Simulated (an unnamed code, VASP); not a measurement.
# CaO: VASP beside the unnamed code

```xyz
4
Lattice="3.8798 0.0000 0.0000 -1.9399 3.3600 0.0000 0.0000 0.0000 4.8490" Properties=species:S:1:pos:R:3 pbc="T T T"
Ca    0.0000    2.2400    3.6367
Ca    1.9399    1.1200    1.2122
O     0.0000    2.2400    1.2122
O     1.9399    1.1200    3.6367
```

Alike in both runs: task single point; functional PBE; k mesh 9 × 9 × 6; occupations gaussian, width 0.05 eV; no spin polarisation.

|  | VASP | unnamed code |
| --- | --- | --- |
| version | VASP 6.6.1 | unnamed code |
| potentials or method | VASP PAW PBE potentials, release 64 (Ca_sv, O) | scalar-relativistic, plane waves, PAW |
| plane-wave cutoff (eV) | 520 | 520 |
| valence electrons in the cell | 32 | 32 |

```tsv
	VASP	unnamed code	unnamed code less VASP
gap on the k mesh at the Fermi level (eV)	3.44	3.45	+0.013
least direct gap on the mesh (eV)	3.44	3.45	+0.013
pressure (GPa)	5.9	5.3	-0.61
traceless stress, the component that is largest in VASP (GPa)	-3.84	-3.69	+0.147
```

Run times:

|  | VASP | unnamed code |
| --- | --- | --- |
| wall time | not given | 7.5 s |
| run on | 1 core | 1 thread |
| processor | Intel Xeon 8259CL | Arm Neoverse N1 |
| launch command | `mpirun -np 1 vasp_std > vasp.out` | `dft run input.yaml --threads 1 --pin off --max-ram 2048MiB --backend cpu --events-out ev --progress --plain --runs-dir out` |

Each run was timed once on a host shared with other jobs, which can slow it. A time includes anything else that the run computed. The unnamed code was a development build. These times show the scale of the cost.
